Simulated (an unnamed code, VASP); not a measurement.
# GaN in VASP and in the unnamed code

```
Ga N
1.0
     3.18315    0.00000    0.00000
    -1.59157    2.75669    0.00000
     0.00000    0.00000    5.39253
Ga N
2 2
Direct
  0.33333 0.66667 0.00143
  0.66667 0.33333 0.50143
  0.33333 0.66667 0.37357
  0.66667 0.33333 0.87357
```

Change from the starting cell: uniaxial_z strain +4.0%.

Alike in both runs: task single point; functional r2SCAN; k mesh 12 × 12 × 6; no spin polarisation.

```csv
,VASP,unnamed code
version,VASP 6.6.1,unnamed code
potentials or method,"VASP PAW PBE potentials, release 64 (Ga_d, N)","plane waves, PAW"
plane-wave cutoff (eV),520,500
occupations,"gaussian, width 0.01 eV",fixed
valence electrons in the cell,36,36
```

The unnamed code gave:

| Property | Result |
| --- | --- |
| gap on the k mesh at the Fermi level (eV) | 1.90 |
| pressure (GPa) | -7.0 |
| traceless stress, the component that is largest in VASP (GPa) | -7.95 |
| rms of the force components (eV/Å) | 0.000 |

Which values does VASP return?

gap on the k mesh at the Fermi level (eV): 1.90; pressure (GPa): -6.1; traceless stress, the component that is largest in VASP (GPa): -8.13; rms of the force components (eV/Å): 0.006.

VASP's potentials were made for PBE, not for r2SCAN. Atom by atom the forces differ by 0.006 eV/Å (rms over components).

Run times:

|  | VASP | unnamed code |
| --- | --- | --- |
| wall time | not given | 6 s |
| run on | 1 core | 4 threads |
| processor | Intel Xeon 8259CL | Arm Neoverse V1 |
| launch command | `mpirun -np 1 vasp_std > vasp.out` | `dft run input.yaml --threads 4 --pin off --max-ram 5529MiB --backend cpu --events-out ev --progress --plain --runs-dir out` |

Each run was timed once on a host shared with other jobs, which can slow it. A time includes anything else that the run computed. The unnamed code was a development build.
